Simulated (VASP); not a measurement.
# Na (Im-3m) in VASP: further runs, part 2 of 2

VASP 6.6.1.

### 3 Relaxation of cell and atoms, r2SCAN

This run uses another cell than the first one, of 39.26 Å³/atom.

Contents of POSCAR:

```
Na
1.0
   -2.1410000000      2.1410000000      2.1410000000
    2.1410000000     -2.1410000000      2.1410000000
    2.1410000000      2.1410000000     -2.1410000000
Na
1
Direct
    0.0000000000      0.0000000000      0.0000000000
```

Contents of INCAR.step1:

```
SYSTEM = Na
ALGO = Normal ; EDIFF = 1E-5
EDIFFG = -0.005 ; ENCUT = 550
GGA = PE ; GGA_COMPAT = .FALSE.
IBRION = 2 ; ISIF = 3
ISMEAR = -1 ; LASPH = .TRUE.
LCHARG = .FALSE. ; LREAL = .FALSE.
LWAVE = .TRUE. ; NELM = 120
NELMIN = 4 ; NSW = 100
PREC = Accurate ; SIGMA = 0.05
```

Contents of INCAR.step2:

```
SYSTEM = Na
ALGO = Normal ; EDIFF = 1E-7
EDIFFG = -0.02 ; ENCUT = 550
GGA_COMPAT = .FALSE. ; IBRION = 2
ISIF = 3 ; ISMEAR = -1
ISTART = 1 ; LASPH = .TRUE.
LCHARG = .FALSE. ; LMIXTAU = .TRUE.
LREAL = .FALSE. ; LWAVE = .FALSE.
METAGGA = R2SCAN ; NELM = 120
NELMIN = 4 ; NSW = 80
PREC = Accurate ; SIGMA = 0.05
```

Contents of KPOINTS:

```
k-points
0
G
  7 7 7
  0 0 0
```

Potentials or basis: VASP PAW PBE potentials, release 64 (Na_pv).

On the command line:

```
$ cat potpaw_PBE.64/Na_pv/POTCAR > POTCAR
$ cp INCAR.step1 INCAR
$ mpirun -np 1 vasp_std > vasp.out
$ cp INCAR.step2 INCAR
$ mpirun -np 1 vasp_std > vasp.out
```

OUTCAR:

```text
SYSTEM = Na
   EDIFF = 1E-7
   EDIFFG = -0.02
   ENCUT = 550
   IBRION = 2
   ISIF = 3
   ISMEAR = -1
   ISTART = 1
   LASPH = .TRUE.
   LREAL = .FALSE.
   METAGGA = R2SCAN
   NELM = 120
   NELMIN = 4
   NSW = 80
   PREC = Accurate

 ion  position               nearest neighbor table
   1  0.000  0.000  0.000-

  LATTYP: Found a body centered cubic cell.
 ALAT       =     4.2820000000

  Lattice vectors:

 A1 = (  -2.1410000000,   2.1410000000,   2.1410000000)
 A2 = (   2.1410000000,  -2.1410000000,   2.1410000000)
 A3 = (   2.1410000000,   2.1410000000,  -2.1410000000)

Analysis of symmetry for initial positions (statically):
=====================================================================
 Subroutine PRICEL returns:
 Original cell was already a primitive cell.

 Routine SETGRP: Setting up the symmetry group for a
 body centered cubic supercell.

 Subroutine GETGRP returns: Found 48 space group operations
 (whereof 48 operations were pure point group operations)
 out of a pool of 48 trial point group operations.

The static configuration has the point symmetry O_h .

Analysis of symmetry for dynamics (positions and initial velocities):
=====================================================================
 Subroutine PRICEL returns:
 Original cell was already a primitive cell.

 Routine SETGRP: Setting up the symmetry group for a
 body centered cubic supercell.

 Subroutine GETGRP returns: Found 48 space group operations
 (whereof 48 operations were pure point group operations)
 out of a pool of 48 trial point group operations.

The dynamic configuration has the point symmetry O_h .

 Subroutine INISYM returns: Found 48 space group operations
 (whereof 48 operations are pure point group operations),
 and found     1 'primitive' translations

[... 92 lines left out ...]
   NFREE  =      1    steps in history (QN), initial steepest desc. (CG)
   ISIF   =      3    stress and relaxation
   ISYM   =      2    0-nonsym 1-usesym 2-fastsym
   POTIM  = 0.5000    time-step for ionic-motion
   TEBEG  =    0.0;   TEEND  =   0.0 temperature during run
   PSTRESS=    0.0 pullay stress
   NELECT =       7.0000    total number of electrons
   NUPDOWN=      -1.0000    fix difference up-down
   EMIN   =  10.00;   EMAX   =-10.00  energy-range for DOS
   EFERMI =   0.00;   METHOD = LEGACY
   ISMEAR =    -1;   SIGMA  =   0.05  broadening in eV -4-tet -1-fermi 0-gaus
   EFERMI_NEDOS =   21; number of points for ismear=-14 and -15
   IALGO  =     38    algorithm
   IMIX   =      4    mixing-type and parameters
     AMIX     =   0.40;   BMIX     =  1.00
     AMIX_MAG =   1.60;   BMIX_MAG =  1.00
  volume/ion in A,a.u.               =      39.26       264.91
  Fermi-wavevector in a.u.,A,eV,Ry     =   0.921448  1.741284 11.552251  0.849066
  Thomas-Fermi vector in A             =   2.046866
   LORBIT       =      0    0 simple, 1 ext, 2 COOP (PROOUT), +10 PAW based schemes
   METAGGA = R2SCAN    functional components
   LHFCALC =     F    Hartree Fock is set to
   AEXX    =    0.0000 exact exchange contribution
   IVDW    =     0    specifies the selected vdW correction
   LEPSILON=     F    determine dielectric tensor
   LRPA    =     F    only Hartree local field effects (RPA)
 conjugate gradient relaxation of ions
 non-spin polarized calculation
  energy-cutoff  :      550.00
  volume of cell :       39.26
 maximum number of plane-waves:      1168
   NGX = 15   NGY = 15   NGZ = 15

--------------------------------------- Ionic step        1  -------------------------------------------

 number of electron       7.0000011 magnetization

 Free energy of the ion-electron system (eV)
  ---------------------------------------------------
  ext. energy  EPLUGINS =         0.00000000
  ---------------------------------------------------
  free energy    TOTEN  =        -3.55713921 eV

  energy without entropy =       -3.55233288  energy(sigma->0) =       -3.55473604

------------------------ aborting loop because EDIFF is reached ----------------------------------------

  FORCE on cell =-STRESS in cart. coord.  units (eV):
  Direction    XX          YY          ZZ          XY          YZ          ZX
  --------------------------------------------------------------------------------------
  -------------------------------------------------------------------------------------
  Total       -0.0847136     -0.0847136     -0.0847136      0.0000000     -0.0000000     -0.0000000
  in kB       -3.4574312     -3.4574312     -3.4574312      0.0000000     -0.0000000     -0.0000000
  external PRESSURE =      -3.4574312 kB  Pullay stress =       0.0000000 kB
[... 92 lines left out ...]
--------------------------------------- Ionic step        4  -------------------------------------------

 number of electron       7.0000013 magnetization

 Free energy of the ion-electron system (eV)
  ---------------------------------------------------
  ext. energy  EPLUGINS =         0.00000000
  ---------------------------------------------------
  free energy    TOTEN  =        -3.55855878 eV

  energy without entropy =       -3.55377877  energy(sigma->0) =       -3.55616877

 E-fermi :   0.2046     XC(G=0):  -6.8316

 val. band max:        0.1233251120   @ k =  -0.2857   0.4286   0.1429
 cond. band min:       0.4660289118   @ k =  -0.4286   0.4286   0.1429
 fundamental gap:      0.3427037999
 Fermi energy:         0.2045575198

 k-point     1 :       0.0000    0.0000    0.0000
  band No.  band energies     occupation
      1     -25.7762      2.00000
      2     -25.7762      2.00000
      3     -25.7762      2.00000
      4      -3.1614      2.00000
      5      12.4807      0.00000
      6      12.4807      0.00000
      7      12.4807      0.00000
[... 216 lines left out ...]
  FREE ENERGIE OF THE ION-ELECTRON SYSTEM (eV)
  ---------------------------------------------------
  free  energy   TOTEN  =        -3.5585587813 eV

  energy  without entropy=       -3.5537787656  energy(sigma->0) =       -3.55616877

 reached required accuracy - stopping structural energy minimisation
```

OSZICAR.step1:

```text
N       E                     dE             d eps       ncg     rms          rms(c)
DAV:   1     0.206955721428E+02    0.20696E+02   -0.39172E+03   280   0.828E+02
DAV:   2    -0.867773662452E+00   -0.21563E+02   -0.21558E+02   301   0.139E+02
DAV:   3    -0.130962876565E+01   -0.44186E+00   -0.44185E+00   420   0.288E+01
DAV:   4    -0.131225528088E+01   -0.26265E-02   -0.26265E-02   301   0.183E+00
[... 65 lines left out ...]
       N       E                     dE             d eps       ncg     rms          rms(c)
DAV:   1    -0.131495354823E+01   -0.34344E-05   -0.69593E-05   280   0.190E-01    0.101E-02
DAV:   2    -0.131495187955E+01    0.16687E-05   -0.18931E-06   140   0.301E-02    0.509E-03
DAV:   3    -0.131495141478E+01    0.46477E-06   -0.90694E-07   140   0.201E-02    0.512E-04
DAV:   4    -0.131495142683E+01   -0.12048E-07   -0.50201E-08   140   0.531E-03
  11 F= -.13149514E+01 E0= -.13125280E+01  d E =-.283987E-05
```

It took 3.1 min on 1 thread of Intel Xeon (Emerald Rapids), shared host; peak memory 0.15 GiB.

Results:

| Property | Result |
| --- | --- |
| Free energy | -3.5586 eV |
| Relaxed volume | 38.23 Å³/atom |
| Relaxed cell | a = 3.676 Å, b = 3.676 Å, c = 3.676 Å, α = 109.47°, β = 109.47°, γ = 109.47° |
| Space group after relaxing (to 0.1 Å) | Im-3m (No. 229) |
| Energy gained by relaxing | 1.4 meV/atom |
| Ionic steps | 4 |
| Pressure after relaxing | 0.0 GPa |
| Band gap on the k mesh | zero (an odd number of electrons rules out a gap without spin polarisation) |

The path:
```
step  energy change (eV)  largest force (eV/Å)  pressure (GPa)  volume (Å³)
   1              0.0000                0.0000           -0.35        39.26
   2             -0.0009                0.0000           -0.19        38.78
   3             -0.0011                0.0000           -0.13        38.59
   4             -0.0014                0.0000           -0.04        38.23
```

Final structure:
```xyz
1
Lattice="-2.1221 2.1221 2.1221 2.1221 -2.1221 2.1221 2.1221 2.1221 -2.1221" Properties=species:S:1:pos:R:3 pbc="T T T"
Na    2.1221   -2.1221    2.1221
```

Levels at points of the mesh, in eV from the Fermi level:
```tsv
k point	band 1	band 2	band 3	band 4	band 5	band 6	band 7
(0.00, 0.00, 0.00)	-25.98	-25.98	-25.98	-3.37	12.28	12.28	12.28
```

Caveat: the PAW data sets were made with another functional, which shifts forces and pressure a little.

### 4 Single point, r2SCAN

Contents of POSCAR:

```
Na
1.0
   -2.1101023546      2.1101023546      2.1101023546
    2.1101023546     -2.1101023546      2.1101023546
    2.1101023546      2.1101023546     -2.1101023546
Na
1
Direct
    0.0000000000      0.0000000000      0.0000000000
```

Contents of INCAR.step1:

```
SYSTEM = Na
  PREC = Accurate
  ENCUT = 550
  ISMEAR = -1
  SIGMA = 0.05
  LREAL = .FALSE.
  LASPH = .TRUE.
  NELM = 120
  NBANDS = 10
  GGA = PE
  ALGO = Normal
  EDIFF = 1E-5
  LWAVE = .TRUE.
  LCHARG = .FALSE.
  GGA_COMPAT = .FALSE.
```

Contents of INCAR.step2:

```
SYSTEM = Na
  PREC = Accurate
  ENCUT = 550
  EDIFF = 1E-6
  ISMEAR = -1
  SIGMA = 0.05
  LREAL = .FALSE.
  LASPH = .TRUE.
  NELM = 120
  ALGO = Normal
  ISIF = 2
  LWAVE = .FALSE.
  LCHARG = .FALSE.
  METAGGA = R2SCAN
  LMIXTAU = .TRUE.
  NBANDS = 10
  ISTART = 1
  GGA_COMPAT = .FALSE.
```

Contents of KPOINTS:

```
Automatic mesh
0
G
  7 7 7
  0 0 0
```

On the command line:

```
$ cat potpaw_PBE.64/Na_pv/POTCAR > POTCAR
$ cp INCAR.step1 INCAR
$ mpirun -np 1 vasp_std > vasp.out
$ cp INCAR.step2 INCAR
$ mpirun -np 1 vasp_std > vasp.out
```

Wall time 33 s (1 thread of Intel Xeon 8481C, shared host); peak memory 0.15 GiB.

It converged, with:

```
Free energy            : -3.5584 eV
Pressure               : 0.1 GPa
Band gap on the k mesh : zero (an odd number of electrons rules out a gap without spin polarisation)
```

Levels at points of the mesh, in eV from the Fermi level:
```
           k point  band 2  band 3  band 4  band 5  band 6  band 7
(0.00, 0.00, 0.00)  -25.96  -25.96   -3.40   12.39   12.39   12.39
```

Caveat: the PAW data sets were made with another functional, which shifts forces and pressure a little.

### 5 Single point, r2SCAN

POSCAR is that of step 4.

Contents of INCAR.step1:

```
PREC = Accurate
ENCUT = 550
ISMEAR = -1
SIGMA = 0.05
LREAL = F
LASPH = T
NELM = 120
NBANDS = 10
GGA = PE
ALGO = Normal
EDIFF = 1E-5
LWAVE = T
LCHARG = F
GGA_COMPAT = F
```

Contents of INCAR.step2:

```
PREC = Accurate
ENCUT = 550
EDIFF = 1E-6
ISMEAR = -1
SIGMA = 0.05
LREAL = F
LASPH = T
NELM = 120
ALGO = Normal
ISIF = 2
LWAVE = F
LCHARG = T
METAGGA = R2SCAN
LMIXTAU = T
LELF = T
LVHAR = T
NBANDS = 10
ISTART = 1
GGA_COMPAT = F
```

Contents of KPOINTS:

```
regular mesh
0
Gamma
  7 7 7
```

Potentials or basis: VASP PAW PBE potentials, release 64 (Na_pv).

On the command line:

```
$ cat potpaw_PBE.64/Na_pv/POTCAR > POTCAR
$ cp INCAR.step1 INCAR
$ mpirun -np 1 vasp_std > vasp.out
$ cp INCAR.step2 INCAR
$ mpirun -np 1 vasp_std > vasp.out
```

OUTCAR:

```text
PREC = Accurate
   ENCUT = 550
   EDIFF = 1E-6
   ISMEAR = -1
   LREAL = F
   LASPH = T
   NELM = 120
   ISIF = 2
   METAGGA = R2SCAN
   ISTART = 1

 ion  position               nearest neighbor table
   1  0.000  0.000  0.000-

  LATTYP: Found a body centered cubic cell.
 ALAT       =     4.2202047092

  Lattice vectors:

 A1 = (  -2.1101023546,   2.1101023546,   2.1101023546)
 A2 = (   2.1101023546,  -2.1101023546,   2.1101023546)
 A3 = (   2.1101023546,   2.1101023546,  -2.1101023546)

Analysis of symmetry for initial positions (statically):
=====================================================================
 Subroutine PRICEL returns:
 Original cell was already a primitive cell.

 Routine SETGRP: Setting up the symmetry group for a
 body centered cubic supercell.

 Subroutine GETGRP returns: Found 48 space group operations
 (whereof 48 operations were pure point group operations)
 out of a pool of 48 trial point group operations.

The static configuration has the point symmetry O_h .

Analysis of symmetry for dynamics (positions and initial velocities):
=====================================================================
 Subroutine PRICEL returns:
 Original cell was already a primitive cell.

 Routine SETGRP: Setting up the symmetry group for a
 body centered cubic supercell.

 Subroutine GETGRP returns: Found 48 space group operations
 (whereof 48 operations were pure point group operations)
 out of a pool of 48 trial point group operations.

The dynamic configuration has the point symmetry O_h .

 Subroutine INISYM returns: Found 48 space group operations
 (whereof 48 operations are pure point group operations),
 and found     1 'primitive' translations

----------------------------------------------------------------------------------------

                                     Primitive cell

[... 105 lines left out ...]
  Fermi-wavevector in a.u.,A,eV,Ry     =   0.934941  1.766781 11.893040  0.874114
  Thomas-Fermi vector in A             =   2.061797
   LORBIT       =      0    0 simple, 1 ext, 2 COOP (PROOUT), +10 PAW based schemes
   METAGGA = R2SCAN    functional components
   LHFCALC =     F    Hartree Fock is set to
   AEXX    =    0.0000 exact exchange contribution
   IVDW    =     0    specifies the selected vdW correction
   LEPSILON=     F    determine dielectric tensor
   LRPA    =     F    only Hartree local field effects (RPA)
 non-spin polarized calculation
  energy-cutoff  :      550.00
  volume of cell :       37.58
 maximum number of plane-waves:      1115
   NGX = 13   NGY = 13   NGZ = 13

 number of electron       7.0000010 magnetization

 Free energy of the ion-electron system (eV)
  ---------------------------------------------------
  ext. energy  EPLUGINS =         0.00000000
  ---------------------------------------------------
  free energy    TOTEN  =        -3.55841872 eV

  energy without entropy =       -3.55365461  energy(sigma->0) =       -3.55603667

 E-fermi :   0.2507     XC(G=0):  -6.8793

 val. band max:        0.1694125852   @ k =  -0.2857   0.4286   0.1429
 cond. band min:       0.5152421456   @ k =  -0.4286   0.4286   0.1429
 fundamental gap:      0.3458295604
 Fermi energy:         0.2506691636

 k-point     1 :       0.0000    0.0000    0.0000
  band No.  band energies     occupation
      1     -25.7136      2.00000
      2     -25.7136      2.00000
      3     -25.7136      2.00000
      4      -3.1498      2.00000
      5      12.6373      0.00000
      6      12.6373      0.00000
      7      12.6374      0.00000
      8      13.8398      0.00000
      9      13.8398      0.00000
     10      14.4494      0.00000
[... 235 lines left out ...]
 k-point    20 :      -0.4286    0.4286    0.4286
  band No.  band energies     occupation
      1     -25.7382      2.00000
      2     -25.7371      2.00000
      3     -25.7371      2.00000
      4       3.2608      0.00000
      5       5.1754      0.00000
      6       5.7188      0.00000
      7       5.7189      0.00000
      8       6.9868      0.00000
      9       9.9023      0.00000
     10      19.1004      0.00000

------------------------ aborting loop because EDIFF is reached ----------------------------------------

  FORCE on cell =-STRESS in cart. coord.  units (eV):
  Direction    XX          YY          ZZ          XY          YZ          ZX
  --------------------------------------------------------------------------------------
  -------------------------------------------------------------------------------------
  Total        0.0226638      0.0226638      0.0226638     -0.0000000     -0.0000000      0.0000000
  in kB        0.9662120      0.9662120      0.9662120     -0.0000000     -0.0000000      0.0000000
  external PRESSURE =       0.9662120 kB  Pullay stress =       0.0000000 kB

 VOLUME and BASIS-vectors are now :
 -----------------------------------------------------------------------------
  energy-cutoff  :      550.00
  volume of cell :       37.58
      direct lattice vectors                 reciprocal lattice vectors
    -2.110102355  2.110102355  2.110102355     0.000000000  0.236955330  0.236955330
     2.110102355 -2.110102355  2.110102355     0.236955330  0.000000000  0.236955330
     2.110102355  2.110102355 -2.110102355     0.236955330  0.236955330  0.000000000

 POSITION                                       TOTAL-FORCE (eV/Angst)
 -----------------------------------------------------------------------------------
      0.00000      0.00000      0.00000         0.000000     -0.000000     -0.000000
 -----------------------------------------------------------------------------------
    total drift:                               -0.000000     -0.000000     -0.000000

  FREE ENERGIE OF THE ION-ELECTRON SYSTEM (eV)
  ---------------------------------------------------
  free  energy   TOTEN  =        -3.5584187211 eV

  energy  without entropy=       -3.5536546126  energy(sigma->0) =       -3.55603667
```

OUTCAR.step1:

```text
PREC = Accurate
   ENCUT = 550
   ISMEAR = -1
   LREAL = F
   LASPH = T
   NELM = 120
[... 466 lines left out ...]

 POSITION                                       TOTAL-FORCE (eV/Angst)
 -----------------------------------------------------------------------------------
      0.00000      0.00000      0.00000        -0.000000      0.000000     -0.000000
 -----------------------------------------------------------------------------------
    total drift:                               -0.000000     -0.000000     -0.000000

  FREE ENERGIE OF THE ION-ELECTRON SYSTEM (eV)
  ---------------------------------------------------
  free  energy   TOTEN  =        -1.3147258729 eV

  energy  without entropy=       -1.3098636933  energy(sigma->0) =       -1.31229478
```

Run time: 17 s. Hardware: 1 thread of Intel Xeon 8481C, shared host; peak memory 0.15 GiB.

Results:

```yaml
Free_energy: -3.5584 eV
Pressure: 0.1 GPa
Band_gap_on_the_k_mesh: zero (an odd number of electrons rules out a gap without spin polarisation)
```

Levels at points of the mesh, in eV from the Fermi level:
| k point | band 1 | band 2 | band 3 | band 4 | band 5 | band 6 | band 7 | band 8 |
| --- | --- | --- | --- | --- | --- | --- | --- | --- |
| (0.00, 0.00, 0.00) | -25.96 | -25.96 | -25.96 | -3.40 | 12.39 | 12.39 | 12.39 | 13.59 |

Caveat: the PAW data sets were made with another functional, which shifts forces and pressure a little.

### 6 The runs side by side

```tsv
task	cell	gap on the mesh (eV)	pressure (GPa)	relaxed volume (Å³/atom)
relaxation of cell and atoms	relaxed from a = 3.655 Å, angles 109.5°, 1 atom	none	0.1	37.71
relaxation of cell and atoms	relaxed from a = 3.708 Å, angles 109.5°, 1 atom	none	0.0	38.23
single point	a = 3.655 Å, angles 109.5°, 1 atom	none	0.1	-
```

Alike in all rows: level r2SCAN; potentials or basis VASP PAW PBE potentials, release 64 (Na_pv); no spin polarisation; k mesh 7 × 7 × 7; cutoff (eV) 550; smearing fermi-dirac 0.05 eV.

Caveats: the PAW data sets were made with another functional, which shifts forces and pressure a little.

Total energies depend on the potentials used, so only differences within one code and one set of settings carry meaning.

The gap in the log of VASP goes by the Fermi energy; the results here count the filled bands.